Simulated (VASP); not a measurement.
# GaP (F-43m) in VASP: a series of runs

The runs below take GaP through single point, with LDA.

Program: VASP 6.6.1. These are calculated values, not measurements. Logs are shortened: lines on timing, memory, paths and dates and some standing lists are left out, and cuts for length are marked.

## (1) The cell of the first run

Symmetry: F-43m, No. 216, cubic system. Conventional cell: a = 5.427 Å, b = 5.427 Å, c = 5.427 Å, α = 90.00°, β = 90.00°, γ = 90.00°. Within 3.1 Å of Ga (site symmetry -43m) lie 4 P at 2.35 Å. P (site symmetry -43m) has 4 Ga at 2.35 Å within 3.1 Å.

## (2) Single point, LDA

Input file INCAR:

```
  ALGO = Normal
  EDIFF = 1E-6
  ENCUT = 500
  GGA_COMPAT = F
  ISIF = 2
  ISMEAR = 0
  LASPH = T
  LCHARG = F
  LREAL = F
  LWAVE = F
  NBANDS = 16
  NELM = 120
  PREC = Accurate
  SIGMA = 0.01
```

Input file KPOINTS:

```
k-points
0
Gamma
  8 8 8
```

Input file POSCAR:

```
GaP
1.0
    0.0000000000      2.7135026191      2.7135026191
    2.7135026191      0.0000000000      2.7135026191
    2.7135026191      2.7135026191      0.0000000000
Ga P
1 1
Direct
    0.0000000000      0.0000000000      0.0000000000
    0.7500000000      0.7500000000      0.7500000000
```

Potentials or basis: VASP PAW LDA potentials, release 64 (Ga_d, P).

The run is started by

```sh
cat potpaw_LDA.64/Ga_d/POTCAR potpaw_LDA.64/P/POTCAR > POTCAR
mpirun -np 1 vasp_std > vasp.out
```

OUTCAR:

```text
EDIFF = 1E-6
   ENCUT = 500
   ISIF = 2
   ISMEAR = 0
   LASPH = T
   LREAL = F
   NELM = 120
   PREC = Accurate

 ion  position               nearest neighbor table
   1  0.000  0.000  0.000-   2 2.35   2 2.35   2 2.35   2 2.35
   2  0.750  0.750  0.750-   1 2.35   1 2.35   1 2.35   1 2.35

  LATTYP: Found a face centered cubic cell.
 ALAT       =     5.4270052382

  Lattice vectors:

 A1 = (   0.0000000000,   2.7135026191,   2.7135026191)
 A2 = (   2.7135026191,   0.0000000000,   2.7135026191)
 A3 = (   2.7135026191,   2.7135026191,   0.0000000000)

Analysis of symmetry for initial positions (statically):
=====================================================================
 Subroutine PRICEL returns:
 Original cell was already a primitive cell.

 Routine SETGRP: Setting up the symmetry group for a
 face centered cubic supercell.

 Subroutine GETGRP returns: Found 24 space group operations
 (whereof 24 operations were pure point group operations)
 out of a pool of 48 trial point group operations.

The static configuration has the point symmetry T_d .

Analysis of symmetry for dynamics (positions and initial velocities):
=====================================================================
 Subroutine PRICEL returns:
 Original cell was already a primitive cell.

 Routine SETGRP: Setting up the symmetry group for a
 face centered cubic supercell.

 Subroutine GETGRP returns: Found 24 space group operations
 (whereof 24 operations were pure point group operations)
 out of a pool of 48 trial point group operations.

The dynamic configuration has the point symmetry T_d .

 Subroutine INISYM returns: Found 24 space group operations
 (whereof 24 operations are pure point group operations),
 and found     1 'primitive' translations

----------------------------------------------------------------------------------------

                                     Primitive cell

  volume of cell :      39.9596

  direct lattice vectors                    reciprocal lattice vectors
     0.000000000  2.713502619  2.713502619    -0.184263688  0.184263688  0.184263688
     2.713502619  0.000000000  2.713502619     0.184263688 -0.184263688  0.184263688
     2.713502619  2.713502619  0.000000000     0.184263688  0.184263688 -0.184263688

  length of vectors
     3.837472205  3.837472205  3.837472205     0.319154070  0.319154070  0.319154070

  position of ions in fractional coordinates (direct lattice)
     0.000000000  0.000000000  0.000000000
     0.750000000  0.750000000  0.750000000

  ion indices of the primitive-cell ions
   primitive index   ion index
                 1           1
                 2           2

----------------------------------------------------------------------------------------

 KPOINTS: k-points

Automatic generation of k-mesh.
 Grid dimensions read from file:
 generate k-points for:    8    8    8

 Generating k-lattice:

  Cartesian coordinates                     Fractional coordinates (reciprocal lattice)
    -0.023032961  0.023032961  0.023032961     0.125000000  0.000000000  0.000000000
     0.023032961 -0.023032961  0.023032961     0.000000000  0.125000000  0.000000000
     0.023032961  0.023032961 -0.023032961     0.000000000  0.000000000  0.125000000

  Length of vectors
     0.039894259  0.039894259  0.039894259

  Shift w.r.t. Gamma in fractional coordinates (k-lattice)
     0.000000000  0.000000000  0.000000000

 Subroutine IBZKPT returns following result:
 ===========================================

 Found     29 irreducible k-points:

 Following reciprocal coordinates:
            Coordinates               Weight
  0.000000  0.000000  0.000000      1.000000
  0.125000  0.000000  0.000000      8.000000
  0.250000  0.000000  0.000000      8.000000
  0.375000  0.000000  0.000000      8.000000
  0.500000  0.000000  0.000000      4.000000
  0.125000  0.125000  0.000000      6.000000
[... 16 lines left out ...]
  0.500000  0.250000  0.125000     48.000000
 -0.375000  0.250000  0.125000     24.000000
 [... further k-points ...]
   k-points           NKPTS =     29   k-points in BZ     NKDIM =     29   number of bands    NBANDS=     16
   number of dos      NEDOS =    301   number of ions     NIONS =      2
   total plane-waves  NPLWV =  21952
   dimension x,y,z NGX =    28 NGY =   28 NGZ =   28
   dimension x,y,z NGXF=    56 NGYF=   56 NGZF=   56
   ions per type =               1   1
   NGX,Y,Z   is equivalent  to a cutoff of  12.13, 12.13, 12.13 a.u.
   NGXF,Y,Z  is equivalent  to a cutoff of  24.26, 24.26, 24.26 a.u.
 SYSTEM =  unknown system
   PREC   = accura    normal or accurate (medium, high low for compatibility)
   ISTART =      0    job   : 0-new  1-cont  2-samecut
   ICHARG =      2    charge: 1-file 2-atom 10-const
   ISPIN  =      1    spin polarized calculation?
   LNONCOLLINEAR =      F non collinear calculations
   LSORBIT =      F    spin-orbit coupling
   LASPH  =      T    aspherical Exc in radial PAW
   ENCUT  =  500.0 eV  36.75 Ry    6.06 a.u.   7.00  7.00  7.00*2*pi/ulx,y,z
   NELM   =    120;   NELMIN=  2; NELMDL= -5     # of ELM steps
   EDIFF  = 0.1E-05   stopping-criterion for ELM
   LREAL  =      F    real-space projection
   EDIFFG = 0.1E-04   stopping-criterion for IOM
   NSW    =      0    number of steps for IOM
   IBRION =     -1    ionic relax: 0-MD 1-quasi-New 2-CG
   NFREE  =      0    steps in history (QN), initial steepest desc. (CG)
   ISIF   =      2    stress and relaxation
   ISYM   =      2    0-nonsym 1-usesym 2-fastsym
   POTIM  = 0.5000    time-step for ionic-motion
   TEBEG  =    0.0;   TEEND  =   0.0 temperature during run
   PSTRESS=    0.0 pullay stress
   NELECT =      18.0000    total number of electrons
   NUPDOWN=      -1.0000    fix difference up-down
   EMIN   =  10.00;   EMAX   =-10.00  energy-range for DOS
   EFERMI =   0.00;   METHOD = LEGACY
   ISMEAR =     0;   SIGMA  =   0.01  broadening in eV -4-tet -1-fermi 0-gaus
   EFERMI_NEDOS =   21; number of points for ismear=-14 and -15
   IALGO  =     38    algorithm
   IMIX   =      4    mixing-type and parameters
     AMIX     =   0.40;   BMIX     =  1.00
     AMIX_MAG =   1.60;   BMIX_MAG =  1.00
  volume/ion in A,a.u.               =      19.98       134.83
  Fermi-wavevector in a.u.,A,eV,Ry     =   1.254947  2.371506 21.427710  1.574892
  Thomas-Fermi vector in A             =   2.388727
   LORBIT       =      0    0 simple, 1 ext, 2 COOP (PROOUT), +10 PAW based schemes
   GGA     = CA    functional components
   LHFCALC =     F    Hartree Fock is set to
   AEXX    =    0.0000 exact exchange contribution
   IVDW    =     0    specifies the selected vdW correction
   LEPSILON=     F    determine dielectric tensor
   LRPA    =     F    only Hartree local field effects (RPA)
 non-spin polarized calculation
 Gauss-broadening in eV      SIGMA  =   0.01
  energy-cutoff  :      500.00
  volume of cell :       39.96
 maximum number of plane-waves:      1036
   NGX = 13   NGY = 13   NGZ = 13

 number of electron      18.0000012 magnetization

 Free energy of the ion-electron system (eV)
  ---------------------------------------------------
  ext. energy  EPLUGINS =         0.00000000
  ---------------------------------------------------
  free energy    TOTEN  =       -10.44703620 eV

  energy without entropy =      -10.44703620  energy(sigma->0) =      -10.44703620

 E-fermi :   4.6861     XC(G=0): -10.2220

 val. band max:        4.6394578920   @ k =   0.0000   0.0000   0.0000
 cond. band min:       6.1098081385   @ k =   0.5000   0.5000   0.0000
 fundamental gap:      1.4703502464
 Fermi energy:         4.6861048298

 k-point     1 :       0.0000    0.0000    0.0000
  band No.  band energies     occupation
      1     -10.0887      2.00000
      2     -10.0887      2.00000
      3     -10.0887      2.00000
      4      -9.9866      2.00000
      5      -9.9866      2.00000
      6      -7.9682      2.00000
[... 8 lines left out ...]
     15      14.4556      0.00000
     16      14.4556      0.00000

 k-point     2 :       0.1250    0.0000    0.0000
  band No.  band energies     occupation
      1     -10.1019      2.00000
      2     -10.0838      2.00000
      3     -10.0838      2.00000
      4      -9.9867      2.00000
      5      -9.9867      2.00000
      6      -7.7625      2.00000
[... 8 lines left out ...]
     15      13.7842      0.00000
     16      14.1167      0.00000

 k-point     3 :       0.2500    0.0000    0.0000
  band No.  band energies     occupation
      1     -10.1311      2.00000
      2     -10.0735      2.00000
      3     -10.0735      2.00000
      4      -9.9854      2.00000
      5      -9.9854      2.00000
      6      -7.1776      2.00000
[... 8 lines left out ...]
     15      13.5838      0.00000
     16      14.3457      0.00000

 k-point     4 :       0.3750    0.0000    0.0000
  band No.  band energies     occupation
      1     -10.1578      2.00000
      2     -10.0657      2.00000
      3     -10.0657      2.00000
      4      -9.9815      2.00000
      5      -9.9815      2.00000
      6      -6.3542      2.00000
[... 8 lines left out ...]
     15      14.7970      0.00000
     16      14.7970      0.00000

 k-point     5 :       0.5000    0.0000    0.0000
  band No.  band energies     occupation
      1     -10.1682      2.00000
      2     -10.0633      2.00000
      3     -10.0633      2.00000
      4      -9.9790      2.00000
      5      -9.9790      2.00000
      6      -5.8413      2.00000
[... 8 lines left out ...]
     15      16.3452      0.00000
     16      16.3452      0.00000

 k-point     6 :       0.1250    0.1250    0.0000
  band No.  band energies     occupation
      1     -10.1106      2.00000
      2     -10.0793      2.00000
      3     -10.0793      2.00000
      4      -9.9909      2.00000
      5      -9.9833      2.00000
      6      -7.6943      2.00000
[... 8 lines left out ...]
     15      14.4960      0.00000
     16      14.7024      0.00000

 k-point     7 :       0.2500    0.1250    0.0000
  band No.  band energies     occupation
      1     -10.1337      2.00000
      2     -10.0706      2.00000
      3     -10.0684      2.00000
      4      -9.9941      2.00000
      5      -9.9802      2.00000
      6      -7.2346      2.00000
[... 8 lines left out ...]
     15      14.6704      0.00000
     16      15.5966      0.00000

 k-point     8 :       0.3750    0.1250    0.0000
  band No.  band energies     occupation
      1     -10.1567      2.00000
      2     -10.0638      2.00000
      3     -10.0595      2.00000
      4      -9.9924      2.00000
      5      -9.9774      2.00000
      6      -6.4724      2.00000
[... 8 lines left out ...]
     15      15.3362      0.00000
     16      15.5309      0.00000

 k-point     9 :       0.5000    0.1250    0.0000
  band No.  band energies     occupation
      1     -10.1693      2.00000
      2     -10.0610      2.00000
      3     -10.0565      2.00000
      4      -9.9862      2.00000
      5      -9.9777      2.00000
      6      -5.7618      2.00000
[... 8 lines left out ...]
     15      16.3452      0.00000
     16      16.4922      0.00000
[... 172 lines left out ...]
 k-point    19 :       0.5000    0.3750    0.0000
  band No.  band energies     occupation
      1     -10.1965      2.00000
      2     -10.0316      2.00000
      3     -10.0267      2.00000
      4     -10.0165      2.00000
      5      -9.9675      2.00000
      6      -5.1363      2.00000
[... 8 lines left out ...]
     15      16.6854      0.00000
     16      17.8415      0.00000

 k-point    20 :      -0.3750    0.3750    0.0000
  band No.  band energies     occupation
      1     -10.1880      2.00000
      2     -10.0419      2.00000
      3     -10.0308      2.00000
      4     -10.0069      2.00000
      5      -9.9740      2.00000
      6      -4.9406      2.00000
[... 8 lines left out ...]
     15      15.0309      0.00000
     16      19.2655      0.00000

 k-point    21 :       0.5000    0.5000    0.0000
  band No.  band energies     occupation
      1     -10.2047      2.00000
      2     -10.0241      2.00000
      3     -10.0216      2.00000
      4     -10.0216      2.00000
      5      -9.9641      2.00000
      6      -4.9047      2.00000
[... 8 lines left out ...]
     15      17.1040      0.00000
     16      17.6196      0.00000

 k-point    22 :       0.3750    0.2500    0.1250
  band No.  band energies     occupation
      1     -10.1539      2.00000
      2     -10.0614      2.00000
      3     -10.0572      2.00000
      4      -9.9979      2.00000
      5      -9.9773      2.00000
      6      -6.6786      2.00000
[... 8 lines left out ...]
     15      15.7437      0.00000
     16      16.9209      0.00000

 k-point    23 :       0.5000    0.2500    0.1250
  band No.  band energies     occupation
      1     -10.1688      2.00000
      2     -10.0578      2.00000
      3     -10.0478      2.00000
      4      -9.9958      2.00000
      5      -9.9774      2.00000
      6      -5.8999      2.00000
[... 8 lines left out ...]
     15      16.0934      0.00000
     16      17.4221      0.00000

 k-point    24 :      -0.3750    0.2500    0.1250
  band No.  band energies     occupation
      1     -10.1742      2.00000
      2     -10.0574      2.00000
      3     -10.0445      2.00000
      4      -9.9921      2.00000
      5      -9.9791      2.00000
      6      -5.4217      2.00000
[... 8 lines left out ...]
     15      16.5654      0.00000
     16      17.1074      0.00000

 [... further k-points ...]
[... 5 lines left out ...]
  --------------------------------------------------------------------------------------
  -------------------------------------------------------------------------------------
  Total       -0.4095210     -0.4095210     -0.4095210      0.0000000      0.0000000     -0.0000000
  in kB      -16.4197288    -16.4197288    -16.4197288      0.0000000      0.0000000     -0.0000000
  external PRESSURE =     -16.4197288 kB  Pullay stress =       0.0000000 kB

 VOLUME and BASIS-vectors are now :
 -----------------------------------------------------------------------------
  energy-cutoff  :      500.00
  volume of cell :       39.96
      direct lattice vectors                 reciprocal lattice vectors
     0.000000000  2.713502619  2.713502619    -0.184263688  0.184263688  0.184263688
     2.713502619  0.000000000  2.713502619     0.184263688 -0.184263688  0.184263688
     2.713502619  2.713502619  0.000000000     0.184263688  0.184263688 -0.184263688

 POSITION                                       TOTAL-FORCE (eV/Angst)
 -----------------------------------------------------------------------------------
      0.00000      0.00000      0.00000         0.000000     -0.000000     -0.000000
      4.07025      4.07025      4.07025        -0.000000      0.000000      0.000000
 -----------------------------------------------------------------------------------
    total drift:                               -0.000000     -0.000000     -0.000001

  FREE ENERGIE OF THE ION-ELECTRON SYSTEM (eV)
  ---------------------------------------------------
  free  energy   TOTEN  =       -10.4470361988 eV

  energy  without entropy=      -10.4470361988  energy(sigma->0) =      -10.44703620
```

Wall time 14 s (1 thread of Intel Xeon 8259CL, shared host); peak memory 0.14 GiB.

What came out:

```
Free energy            : -10.4470 eV
Pressure               : -1.6 GPa
Band gap on the k mesh : 1.47 eV (least direct gap 1.74 eV)
```

A k mesh can miss the band edges. As with any semilocal functional, this LDA gap is likely too small.

## (3) Single point, LDA

This run uses another cell than the first one, of 16.54 Å³/atom.

Input file INCAR:

```
SYSTEM = GaP
PREC     = Accurate       ! precision mode
ENCUT    = 500            ! plane-wave cutoff, eV
EDIFF    = 1E-6           ! SCF threshold, eV
ISMEAR   = 0              ! smearing method
SIGMA    = 0.01           ! smearing width, eV
LREAL    = .False.        ! projectors in reciprocal space
LASPH    = .True.         ! aspherical terms in the spheres
NELM     = 120            ! most SCF steps
ALGO     = Normal         ! electronic algorithm
ISIF     = 2              ! what is computed and relaxed
LWAVE    = .False.        ! write WAVECAR
LCHARG   = .False.        ! write CHGCAR
GGA      = CA             ! functional
NBANDS   = 16             ! bands
GGA_COMPAT= .False.
```

Input file KPOINTS:

```
regular mesh
0
Gamma
  10 10 10
  0 0 0
```

Input file POSCAR:

```
GaP
1.0
    0.0000000000      2.5481060573      2.5481060573
    2.5481060573      0.0000000000      2.5481060573
    2.5481060573      2.5481060573      0.0000000000
Ga P
1 1
Direct
    0.0000000000      0.0000000000      0.0000000000
    0.7500000000      0.7500000000      0.7500000000
```

Potentials or basis: VASP PAW LDA potentials, release 64 (Ga_d, P).

The run is started by

```sh
cat potpaw_LDA.64/Ga_d/POTCAR potpaw_LDA.64/P/POTCAR > POTCAR
mpirun -np 1 vasp_std > vasp.out
```

It took 23 s on 1 thread of Intel Xeon 8259CL, shared host; peak memory 0.15 GiB.

It converged, with:

```
Free energy            : -10.0870 eV
Pressure               : 22.1 GPa
Band gap on the k mesh : 1.02 eV (least direct gap 3.36 eV)
```

Levels at points of the mesh, in eV from the valence-band top:
| k point | band 6 | band 7 | band 8 | band 9 | band 10 | band 11 | band 12 | band 13 |
| --- | --- | --- | --- | --- | --- | --- | --- | --- |
| (0.00, 0.00, 0.00) | -14.22 | 0.00 | 0.00 | 0.00 | 3.36 | 3.67 | 3.67 | 3.67 |
| (0.50, 0.00, 0.00) | -11.39 | -8.03 | -1.46 | -1.46 | 2.14 | 4.50 | 4.50 | 8.31 |
| (0.50, 0.50, 0.00) | -10.19 | -7.91 | -3.50 | -3.50 | 1.02 | 1.37 | 11.96 | 11.96 |

Caveat: the cell stands under pressure. A k mesh can miss the band edges.

## (4) Single point, LDA

This run uses another cell than the first one, of 17.75 Å³/atom.

Input file INCAR:

```
PREC     = Accurate       # precision mode
ENCUT    = 500            # plane-wave cutoff, eV
EDIFF    = 1E-6           # SCF threshold, eV
ISMEAR   = 0              # smearing method
SIGMA    = 0.01           # smearing width, eV
LREAL    = False          # projectors in reciprocal space
LASPH    = True           # aspherical terms in the spheres
NELM     = 120            # most SCF steps
ALGO     = Normal         # electronic algorithm
ISIF     = 2              # what is computed and relaxed
LWAVE    = False          # write WAVECAR
LCHARG   = True           # write CHGCAR
GGA      = CA             # functional
LELF     = True           # ELF
LVHAR    = True         
NBANDS   = 16             # bands
GGA_COMPAT= False
```

Input file KPOINTS:

```
regular mesh
0
Gamma
  10 10 10
```

Input file POSCAR:

```
GaP
1.0
    0.0000000000      2.6087779752      2.6087779752
    2.6087779752      0.0000000000      2.6087779752
    2.6087779752      2.6087779752      0.0000000000
Ga P
1 1
Direct
    0.0000000000      0.0000000000      0.0000000000
    0.7500000000      0.7500000000      0.7500000000
```

The run is started by

```sh
cat potpaw_LDA.64/Ga_d/POTCAR potpaw_LDA.64/P/POTCAR > POTCAR
mpirun -np 1 vasp_std > vasp.out
```

Wall time 23 s (1 thread of Intel Xeon 8259CL, shared host); peak memory 0.15 GiB.

The run converged. Its results:

```yaml
Free_energy: -10.3344 eV
Pressure: 11.1 GPa
Band_gap_on_the_k_mesh: 1.21 eV (least direct gap 2.75 eV)
```

Levels at points of the mesh, in eV from the valence-band top:
```tsv
k point	band 5	band 6	band 7	band 8	band 9	band 10	band 11	band 12	band 13	band 14
(0.00, 0.00, 0.00)	-14.86	-13.58	0.00	0.00	0.00	2.75	3.73	3.73	3.73	9.11
(0.50, 0.00, 0.00)	-14.85	-11.03	-7.53	-1.34	-1.34	1.92	4.57	4.57	8.25	11.66
(0.50, 0.50, 0.00)	-14.82	-9.93	-7.50	-3.20	-3.20	1.21	1.51	11.44	11.44	12.25
```

Caveat: the cell stands under pressure.

## (5) Summary

| cell | k mesh | gap on the mesh (eV) | pressure (GPa) |
| --- | --- | --- | --- |
| a = 3.837 Å, angles 60.0°, 2 atoms | 8 × 8 × 8 | 1.47 | -1.6 |
| a = 3.604 Å, angles 60.0°, 2 atoms | 10 × 10 × 10 | 1.02 | 22.1 |
| a = 3.689 Å, angles 60.0°, 2 atoms | 10 × 10 × 10 | 1.21 | 11.1 |

Alike in all rows: task single point; level LDA; potentials or basis VASP PAW LDA potentials, release 64 (Ga_d, P); no spin polarisation; cutoff (eV) 500; smearing gaussian 0.01 eV.

Caveats: the cell stands under pressure (at least some runs).

Total energies depend on the potentials used, so only differences within one code and one set of settings carry meaning.
